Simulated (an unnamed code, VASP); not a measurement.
**SrB2 in VASP and in the unnamed code**

```
Sr B
1.0
     0.00000    2.65424    2.65424
     2.65424    0.00000    2.65424
     2.65424    2.65424    0.00000
Sr B
1 2
Direct
  0.00000 0.00000 0.00000
  0.25000 0.25000 0.25000
  0.75000 0.75000 0.75000
```

Change from the starting cell: species swapped into the LuH2 type (Fm-3m, No. 225).

Alike in both runs: task relaxation of cell and atoms; functional PBE; k mesh 6 × 6 × 6; occupations gaussian, width 0.1 eV; no spin polarisation.

|  | VASP | unnamed code |
| --- | --- | --- |
| version | VASP 6.6.1 | unnamed code |
| potentials or method | VASP PAW PBE potentials, release 64 (Sr_sv, B), cutoff 600 eV | scalar-relativistic, plane waves, PAW |
| valence electrons in the cell | 16 | 16 |

|  | VASP | unnamed code | unnamed code less VASP |
| --- | --- | --- | --- |
| gap on the k mesh at the Fermi level, each at its own relaxed structure (eV) | none | none | - |
| relaxed volume (Å³/atom) | 20.97 | 21.02 | +0.055 |
| relaxed cell length with the largest relative difference (Å) | 4.464 | 4.468 | +0.0039 |

A gap of «none» marks a metal or a gap that the smearing closes.

Noted on VASP's run: the volume moved by over 15 %.

How long it took:

- unnamed code: 5.3 s of wall time on 1 thread of an Intel Xeon Platinum 8488C (Sapphire Rapids), started by `dft run input.yaml --threads 1 --pin off --max-ram 2560MiB --backend cpu --events-out ev --progress --plain --runs-dir out`.

Each run was timed once on a shared host, so it is rough. The unnamed code's time covers its whole relaxation, of 9 steps. The unnamed code was a development build. These times show the scale of the cost.
